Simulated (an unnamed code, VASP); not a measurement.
## In3Sb: VASP beside the unnamed code

The input POSCAR:

```
In3Sb
1.0
    4.8369620000      0.0000000000      0.0000000000
    0.0000000000      4.8369620000      0.0000000000
    0.0000000000      0.0000000000      4.8369620000
In Sb
3 1
Direct
    0.5000000000      0.5000000000      0.0000000000
    0.5000000000      0.0000000000      0.5000000000
    0.0000000000      0.5000000000      0.5000000000
    0.0000000000      0.0000000000      0.0000000000
```

The input INCAR.step1:

```
SYSTEM = In3Sb
PREC = Accurate ; ENCUT = 520
ISMEAR = 1 ; SIGMA = 0.01
LREAL = .False. ; LASPH = .True.
NELM = 60 ; NBANDS = 30
GGA = PE ; ALGO = Normal
EDIFF = 1E-4 ; LWAVE = .True.
LCHARG = .False.
```

Contents of INCAR.step2:

```
SYSTEM = In3Sb
PREC = Accurate ; ENCUT = 520
EDIFF = 1E-7 ; ISMEAR = 1
SIGMA = 0.01 ; LREAL = .False.
LASPH = .True. ; NELM = 60
ALGO = Normal ; ISIF = 2
LWAVE = .False. ; LCHARG = .False.
METAGGA = R2SCAN ; LMIXTAU = .True.
NBANDS = 30 ; ISTART = 1
```

KPOINTS

```
regular mesh
0
Gamma
  10 10 10
  0 0 0
```

Input for the unnamed code:

```yaml
crystal:
  lattice:
    - [4.836962, 0.0, 0.0]
    - [0.0, 4.836962, 0.0]
    - [0.0, 0.0, 4.836962]
  atoms:
    - { symbol: In, position: [0.5, 0.5, 0.0] }
    - { symbol: In, position: [0.5, 0.0, 0.5] }
    - { symbol: In, position: [0.0, 0.5, 0.5] }
    - { symbol: Sb, position: [0.0, 0.0, 0.0] }
basis:
  ecutwfc: 500
kpoints:
  mp_grid: { grid: [10, 10, 10] }
hamiltonian:
  xc: r2scan
scf:
  occupations: { method: methfessel_paxton, width: 0.01 }
output:
  forces: true
  stress: true
  eigenvalues: true
```

Alike in both runs: task single point; functional r2SCAN; k mesh 10 × 10 × 10; occupations methfessel-paxton of order 1, width 0.01 eV; no spin polarisation.

|  | VASP | unnamed code |
| --- | --- | --- |
| version | VASP 6.6.1 | unnamed code |
| potentials or method | VASP PAW PBE potentials, release 64 (In_d, Sb) | scalar-relativistic, plane waves, PAW |
| plane-wave cutoff (eV) | 520 | 500 |
| valence electrons in the cell | 44 | 54 |

VASP gave:

* gap on the k mesh at the Fermi level (eV): none
* pressure (GPa): -1.2

Question: Estimate the unnamed code's values.

Answer: gap on the k mesh at the Fermi level (eV): none; pressure (GPa): -1.3.

VASP's potentials were made for PBE, not for r2SCAN. A gap of «none» marks a metal or a gap that the smearing closes. VASP's potentials hold 44 valence electrons a cell and the unnamed code's 54, so a difference there can come from the potentials and not from the codes.

Neither program's run includes spin-orbit coupling.

Run times:

- unnamed code: 59 s of wall time on 1 thread of an Intel Xeon at 2.5 GHz (Skylake/Cascade Lake), started by `dft run input.yaml --threads 1 --pin off --max-ram 2560MiB --backend cpu --events-out ev --progress --plain --runs-dir out`.

Each time is that of a single run on a host shared with other jobs, which can slow it. A time includes anything else that the run computed. The unnamed code was a development build. These times show the scale of the cost.
